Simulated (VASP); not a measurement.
Here is a VASP 6.6.1 calculation.

INCAR

```
PREC = Accurate ; ENCUT = 400
EDIFF = 1E-6 ; ISMEAR = -1
SIGMA = 0.05 ; LREAL = False
LASPH = True ; NELM = 120
ALGO = Normal ; ISIF = 2
LWAVE = False ; LCHARG = False
GGA = PS ; NBANDS = 46
GGA_COMPAT = False
```

KPOINTS

```
regular mesh
0
Gamma
  4 4 1
```

The input POSCAR:

```
ZnCd3TeSe3
1.0
    3.0329650000      3.0329650000      0.0000000000
   -3.0329650000      3.0329650000      0.0000000000
    0.0000000000      0.0000000000     12.1687940000
Cd Se Te Zn
3 3 1 1
Direct
    0.9694630000      0.0166040000      0.9919140000
    0.9850520000      0.9984950000      0.5018860000
    0.4864770000      0.4782900000      0.2579300000
    0.4837450000      0.0115430000      0.1268240000
    0.5089400000      0.0037170000      0.6191370000
    0.0044320000      0.4961420000      0.3737610000
    0.9731070000      0.5073960000      0.8778320000
    0.4946360000      0.4877250000      0.7552930000
```

Potentials or basis: VASP PAW PBE potentials, release 64 (Cd, Se, Te, Zn).

Run with:

```bash
$ cat potpaw_PBE.64/Cd/POTCAR potpaw_PBE.64/Se/POTCAR potpaw_PBE.64/Te/POTCAR potpaw_PBE.64/Zn/POTCAR > POTCAR
$ mpirun -np 1 vasp_std > vasp.out
```

Problem. What does it give for the pressure?

Solution. 1.7 GPa.

Problem. What does it give for the band gap on the k mesh?

Solution. 0.60 eV.

Problem. Estimate the largest force.

Solution. 2.394 eV/Å.

Stress tensor (GPa, compression positive):
```
 2.07 -0.70 -0.58
-0.70  2.09 -0.68
-0.58 -0.68  0.95
```

Caveat: the k points lie up to 0.52 Å⁻¹ apart; semilocal functionals underestimate gaps, and a narrow one can read as zero; the PAW data sets were made with another functional, which shifts forces and pressure a little; spin-orbit coupling is left out, which moves the levels of the heavy elements.

The PBEsol single point behind this (8 atoms in its input) needed 57 s (wall time) on one MPI rank of Intel Xeon 8481C. The host was shared with other jobs.
